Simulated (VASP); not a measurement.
# Ru in VASP: relaxation of the atoms with LDA

Aim: the relaxation of the atoms of Ru with LDA.

Everything below comes from runs of VASP 6.6.1. Logs are shortened: lines on timing, memory, paths and dates and some standing lists are left out, and cuts for length are marked.

## 1. The cell of the first run

The cell holds a slab with vacuum, 5 atoms: a = 2.675 Å, b = 2.675 Å, c = 24.449 Å, α = 90.00°, β = 90.00°, γ = 120.00°.

## 2. Relaxation of the atoms, LDA

INCAR

```
ALGO = Normal
DIPOL = 0.5 0.5 0.500
EDIFF = 1E-7
EDIFFG = -0.01
ENCUT = 520
IBRION = 2
IDIPOL = 3
ISIF = 2
ISMEAR = -1
KPAR = 4
LASPH = True
LCHARG = False
LDIPOL = True
LREAL = False
LWAVE = False
NELM = 80
NSW = 32
PREC = Accurate
SIGMA = 0.1
```

KPOINTS

```
k-points
0
Gamma
  14 14 1
```

POSCAR

```
Ru
1.0
    2.6752522144      0.0000000000      0.0000000000
   -1.3376261072      2.3168363792      0.0000000000
    0.0000000000      0.0000000000     24.4488000000
Ru
5
Direct
    0.0000000000      0.0000000000      0.3298286216
    0.3333333333      0.6666666667      0.4130118673
    0.0000000000      0.0000000000      0.5000000005
    0.3333333333      0.6666666667      0.5869881316
    0.0000000000      0.0000000000      0.6701713788
```

Potentials or basis: VASP PAW LDA potentials, release 64 (Ru_pv).

Run with:

```
> cat potpaw_LDA.64/Ru_pv/POTCAR > POTCAR
> mpirun -np 4 vasp_std > vasp.out
```

OUTCAR:

```text
EDIFF = 1E-7
   EDIFFG = -0.01
   ENCUT = 520
   IBRION = 2
   ISIF = 2
   ISMEAR = -1
   LASPH = True
   LREAL = False
   NELM = 80
   NSW = 32
   PREC = Accurate

 ion  position               nearest neighbor table
   1  0.000  0.000  0.330-   2 2.55   2 2.55   2 2.55
   2  0.333  0.667  0.413-   1 2.55   1 2.55   1 2.55   3 2.63   3 2.63   3 2.63
   3  0.000  0.000  0.500-   4 2.63   4 2.63   4 2.63   2 2.63   2 2.63   2 2.63
   4  0.333  0.667  0.587-   5 2.55   5 2.55   5 2.55   3 2.63   3 2.63   3 2.63
   5  0.000  0.000  0.670-   4 2.55   4 2.55   4 2.55

  LATTYP: Found a hexagonal cell.
 ALAT       =     2.6752522144
 C/A-ratio  =     9.1388766519

  Lattice vectors:

 A1 = (   2.6752522144,   0.0000000000,   0.0000000000)
 A2 = (  -1.3376261072,   2.3168363792,   0.0000000000)
 A3 = (   0.0000000000,   0.0000000000,  24.4488000000)

Analysis of symmetry for initial positions (statically):
=====================================================================
 Subroutine PRICEL returns:
 Original cell was already a primitive cell.

 Routine SETGRP: Setting up the symmetry group for a
 hexagonal supercell.

 Subroutine GETGRP returns: Found 12 space group operations
 (whereof 12 operations were pure point group operations)
 out of a pool of 24 trial point group operations.

The static configuration has the point symmetry D_3h.

Analysis of symmetry for dynamics (positions and initial velocities):
=====================================================================
 Subroutine PRICEL returns:
 Original cell was already a primitive cell.

 Routine SETGRP: Setting up the symmetry group for a
 hexagonal supercell.

 Subroutine GETGRP returns: Found 12 space group operations
 (whereof 12 operations were pure point group operations)
 out of a pool of 24 trial point group operations.

The dynamic configuration has the point symmetry D_3h.

 Subroutine INISYM returns: Found 12 space group operations
 (whereof 12 operations are pure point group operations),
 and found     1 'primitive' translations

----------------------------------------------------------------------------------------

                                     Primitive cell

  volume of cell :     151.5366

  direct lattice vectors                    reciprocal lattice vectors
     2.675252214  0.000000000  0.000000000     0.373796532  0.215811528  0.000000000
    -1.337626107  2.316836379  0.000000000     0.000000000  0.431623057  0.000000000
     0.000000000  0.000000000 24.448800000     0.000000000  0.000000000  0.040901803

  length of vectors
     2.675252214  2.675252214 24.448800000     0.431623057  0.431623057  0.040901803

  position of ions in fractional coordinates (direct lattice)
     0.000000000  0.000000000  0.329828622
     0.333333333  0.666666667  0.413011867
     0.000000000  0.000000000  0.500000001
     0.333333333  0.666666667  0.586988132
     0.000000000  0.000000000  0.670171379

  ion indices of the primitive-cell ions
   primitive index   ion index
                 1           1
                 2           2
                 3           3
                 4           4
                 5           5

----------------------------------------------------------------------------------------

 KPOINTS: k-points

Automatic generation of k-mesh.
 Grid dimensions read from file:
 generate k-points for:   14   14    1

 Generating k-lattice:

  Cartesian coordinates                     Fractional coordinates (reciprocal lattice)
     0.026699752  0.015415109  0.000000000     0.071428571 -0.000000000  0.000000000
     0.000000000  0.030830218  0.000000000     0.000000000  0.071428571  0.000000000
     0.000000000  0.000000000  0.040901803     0.000000000  0.000000000  1.000000000

  Length of vectors
     0.030830218  0.030830218  0.040901803

  Shift w.r.t. Gamma in fractional coordinates (k-lattice)
     0.000000000  0.000000000  0.000000000

 Subroutine IBZKPT returns following result:
 ===========================================

 Found     24 irreducible k-points:

 Following reciprocal coordinates:
            Coordinates               Weight
  0.000000  0.000000  0.000000      1.000000
  0.071429 -0.000000  0.000000      6.000000
  0.142857 -0.000000  0.000000      6.000000
  0.214286  0.000000  0.000000      6.000000
  0.285714 -0.000000  0.000000      6.000000
  0.357143  0.000000  0.000000      6.000000
[... 16 lines left out ...]
  0.285714  0.285714  0.000000      6.000000
  0.357143  0.285714  0.000000      6.000000
   k-points           NKPTS =     24   k-points in BZ     NKDIM =     24   number of bands    NBANDS=     42
   number of dos      NEDOS =    301   number of ions     NIONS =      5
   total plane-waves  NPLWV =  76800
   dimension x,y,z NGX =    20 NGY =   20 NGZ =  192
   dimension x,y,z NGXF=    40 NGYF=   40 NGZF=  384
   ions per type =               5
   NGX,Y,Z   is equivalent  to a cutoff of  12.43, 12.43, 13.06 a.u.
   NGXF,Y,Z  is equivalent  to a cutoff of  24.86, 24.86, 26.11 a.u.
 SYSTEM =  unknown system
   PREC   = accura    normal or accurate (medium, high low for compatibility)
   ISTART =      0    job   : 0-new  1-cont  2-samecut
   ICHARG =      2    charge: 1-file 2-atom 10-const
   ISPIN  =      1    spin polarized calculation?
   LNONCOLLINEAR =      F non collinear calculations
   LSORBIT =      F    spin-orbit coupling
   LASPH  =      T    aspherical Exc in radial PAW
   ENCUT  =  520.0 eV  38.22 Ry    6.18 a.u.   4.97  4.97 45.46*2*pi/ulx,y,z
   NELM   =     80;   NELMIN=  2; NELMDL= -5     # of ELM steps
   EDIFF  = 0.1E-06   stopping-criterion for ELM
   LREAL  =      F    real-space projection
   EDIFFG = -.1E-01   stopping-criterion for IOM
   NSW    =     32    number of steps for IOM
   IBRION =      2    ionic relax: 0-MD 1-quasi-New 2-CG
   NFREE  =      1    steps in history (QN), initial steepest desc. (CG)
   ISIF   =      2    stress and relaxation
   ISYM   =      2    0-nonsym 1-usesym 2-fastsym
   POTIM  = 0.5000    time-step for ionic-motion
   TEBEG  =    0.0;   TEEND  =   0.0 temperature during run
   PSTRESS=    0.0 pullay stress
   NELECT =      70.0000    total number of electrons
   NUPDOWN=      -1.0000    fix difference up-down
   EMIN   =  10.00;   EMAX   =-10.00  energy-range for DOS
   EFERMI =   0.00;   METHOD = LEGACY
   ISMEAR =    -1;   SIGMA  =   0.10  broadening in eV -4-tet -1-fermi 0-gaus
   EFERMI_NEDOS =   21; number of points for ismear=-14 and -15
   IALGO  =     38    algorithm
   IMIX   =      4    mixing-type and parameters
     AMIX     =   0.40;   BMIX     =  1.00
     AMIX_MAG =   1.60;   BMIX_MAG =  1.00
  volume/ion in A,a.u.               =      30.31       204.52
  Fermi-wavevector in a.u.,A,eV,Ry     =   1.265518  2.391482 21.790214  1.601536
  Thomas-Fermi vector in A             =   2.398767
   LORBIT       =      0    0 simple, 1 ext, 2 COOP (PROOUT), +10 PAW based schemes
   GGA     = CA    functional components
   LHFCALC =     F    Hartree Fock is set to
   AEXX    =    0.0000 exact exchange contribution
   IVDW    =     0    specifies the selected vdW correction
   LEPSILON=     F    determine dielectric tensor
   LRPA    =     F    only Hartree local field effects (RPA)
 conjugate gradient relaxation of ions
 non-spin polarized calculation
  energy-cutoff  :      520.00
  volume of cell :      151.54
 maximum number of plane-waves:      4143
 NGX is ok and might be reduce to    20

--------------------------------------- Ionic step        1  -------------------------------------------

 number of electron      69.9999994 magnetization

 Free energy of the ion-electron system (eV)
  ---------------------------------------------------
  ext. energy  EPLUGINS =         0.00000000
  ---------------------------------------------------
  free energy    TOTEN  =       -51.07307171 eV

  energy without entropy =      -50.89455893  energy(sigma->0) =      -50.98381532

------------------------ aborting loop because EDIFF is reached ----------------------------------------

  FORCE on cell =-STRESS in cart. coord.  units (eV):
  Direction    XX          YY          ZZ          XY          YZ          ZX
  --------------------------------------------------------------------------------------
  -------------------------------------------------------------------------------------
  Total       -2.8367789     -2.8367789      0.4350982     -0.0000000      0.0000000      0.0000000
  in kB      -29.9928975    -29.9928975      4.6002373     -0.0000000      0.0000000      0.0000000
  external PRESSURE =     -18.4618526 kB  Pullay stress =       0.0000000 kB

 VOLUME and BASIS-vectors are now :
 -----------------------------------------------------------------------------
  energy-cutoff  :      520.00
  volume of cell :      151.54
      direct lattice vectors                 reciprocal lattice vectors
     2.675252214  0.000000000  0.000000000     0.373796532  0.215811528  0.000000000
    -1.337626107  2.316836379  0.000000000     0.000000000  0.431623057  0.000000000
     0.000000000  0.000000000 24.448800000     0.000000000  0.000000000  0.040901803
[... 118 lines left out ...]
 POSITION                                       TOTAL-FORCE (eV/Angst)
 -----------------------------------------------------------------------------------
      1.33763      2.31684      8.05809         0.000000     -0.000000     -0.006550
     -0.00000      1.54456     10.09690        -0.000000      0.000000     -0.025553
      2.67525      0.00000     12.22440         0.000000      0.000000      0.000000
     -0.00000      1.54456     14.35190        -0.000000      0.000000      0.025553
     -1.33763      2.31684     16.39071         0.000000      0.000000      0.006550
 -----------------------------------------------------------------------------------
    total drift:                                0.000000     -0.000000      0.000013

  FREE ENERGIE OF THE ION-ELECTRON SYSTEM (eV)
  ---------------------------------------------------
  free  energy   TOTEN  =       -51.0735132556 eV

  energy  without entropy=      -50.8946747715  energy(sigma->0) =      -50.98409401

--------------------------------------- Ionic step        5  -------------------------------------------

 number of electron      69.9999992 magnetization

 dipolmoment           0.000000      0.000000      0.000000 electrons x Angstroem

 Free energy of the ion-electron system (eV)
  ---------------------------------------------------
  ext. energy  EPLUGINS =         0.00000000
  ---------------------------------------------------
  free energy    TOTEN  =       -51.07360331 eV

  energy without entropy =      -50.89455486  energy(sigma->0) =      -50.98407909

 E-fermi :   2.8158     XC(G=0):  -7.1807

 val. band max:        2.8091233999   @ k =   0.1429   0.1429   0.0000
 cond. band min:       2.8320382638   @ k =   0.2143   0.2143   0.0000
 fundamental gap:      0.0229148639
 Fermi energy:         2.8157780105

 k-point     1 :       0.0000    0.0000    0.0000
  band No.  band energies     occupation
      1     -40.7983      2.00000
      2     -40.5707      2.00000
      3     -40.0189      2.00000
      4     -39.8452      2.00000
      5     -39.8452      2.00000
      6     -39.8291      2.00000
[... 1069 lines left out ...]
     41       9.7260      0.00000
     42      10.2105      0.00000

------------------------ aborting loop because EDIFF is reached ----------------------------------------

 vacuum level on the upper side and lower side of the slab       (xc-potential included)        -0.131        -0.131

  FORCE on cell =-STRESS in cart. coord.  units (eV):
  Direction    XX          YY          ZZ          XY          YZ          ZX
  --------------------------------------------------------------------------------------
  -------------------------------------------------------------------------------------
  Total       -3.0082039     -3.0082039     -0.0786932      0.0000000     -0.0000000      0.0000000
  in kB      -31.8053516    -31.8053516     -0.8320125      0.0000000     -0.0000000      0.0000000
  external PRESSURE =     -21.4809053 kB  Pullay stress =       0.0000000 kB

 VOLUME and BASIS-vectors are now :
 -----------------------------------------------------------------------------
  energy-cutoff  :      520.00
  volume of cell :      151.54
      direct lattice vectors                 reciprocal lattice vectors
     2.675252214  0.000000000  0.000000000     0.373796532  0.215811528  0.000000000
    -1.337626107  2.316836379  0.000000000     0.000000000  0.431623057  0.000000000
     0.000000000  0.000000000 24.448800000     0.000000000  0.000000000  0.040901803

 POSITION                                       TOTAL-FORCE (eV/Angst)
 -----------------------------------------------------------------------------------
      0.00000      0.00000      8.05480        -0.000000      0.000000      0.001056
     -0.00000      1.54456     10.09372         0.000000     -0.000000      0.003211
     -0.00000      0.00000     12.22440        -0.000000      0.000000      0.000000
     -0.00000      1.54456     14.35508         0.000000     -0.000000     -0.003211
      0.00000      0.00000     16.39400        -0.000000      0.000000     -0.001056
 -----------------------------------------------------------------------------------
    total drift:                                0.000000     -0.000000      0.000013

  FREE ENERGIE OF THE ION-ELECTRON SYSTEM (eV)
  ---------------------------------------------------
  free  energy   TOTEN  =       -51.0736033111 eV

  energy  without entropy=      -50.8945548614  energy(sigma->0) =      -50.98407909

 reached required accuracy - stopping structural energy minimisation

 vacuum level on the upper side and lower side of the slab         8.043         8.043
```

Run time: 2.6 min. Hardware: 4 MPI ranks of Intel Xeon Platinum 8259CL at 2.50GHz (Skylake/Cascade Lake), shared host; peak memory 0.28 GiB.

What came out:

```
Free energy                  : -51.0736 eV
Energy gained by relaxing    : 0.1 meV/atom
Ionic steps                  : 5
Largest force after relaxing : 0.003 eV/Å
Band gap on the k mesh       : zero (bands 35 and 36 overlap by 2.62 eV)
```

Forces on the atoms (eV/Å):
```
Ru   0.000  0.000  0.001
Ru   0.000  0.000  0.003
Ru   0.000  0.000  0.000
Ru   0.000  0.000 -0.003
Ru   0.000  0.000 -0.001
```

Step by step:
```
step  energy change (eV)  largest force (eV/Å)  pressure (GPa)
   1              0.0000                0.0685           -1.85
   2             -0.0003                0.0317           -1.97
   3             -0.0003                0.0419           -1.99
   4             -0.0004                0.0256           -2.05
   5             -0.0005                0.0032           -2.15
```

Final structure:
```cif
data_structure
_symmetry_space_group_name_H-M 'P 1'
_symmetry_Int_Tables_number 1
_cell_length_a 2.6753
_cell_length_b 2.6753
_cell_length_c 24.4488
_cell_angle_alpha 90.000
_cell_angle_beta 90.000
_cell_angle_gamma 120.000
_cell_volume 151.54
loop_
_atom_site_label
_atom_site_type_symbol
_atom_site_fract_x
_atom_site_fract_y
_atom_site_fract_z
_atom_site_occupancy
Ru1 Ru 0.00000 0.00000 0.32946 1
Ru2 Ru 0.33333 0.66667 0.41285 1
Ru3 Ru 0.00000 0.00000 0.50000 1
Ru4 Ru 0.33333 0.66667 0.58715 1
Ru5 Ru 0.00000 0.00000 0.67054 1
```

Levels at points of the mesh, in eV from the Fermi level:
| k point | band 32 | band 33 | band 34 | band 35 | band 36 | band 37 |
| --- | --- | --- | --- | --- | --- | --- |
| (0.00, 0.00, 0.00) | -2.08 | -2.08 | -1.36 | -1.06 | -1.06 | -0.28 |
| (0.50, 0.00, 0.00) | 0.63 | 0.73 | 0.97 | 1.50 | 1.53 | 1.66 |

The gap in the log of VASP goes by the Fermi energy; the results here count the filled bands.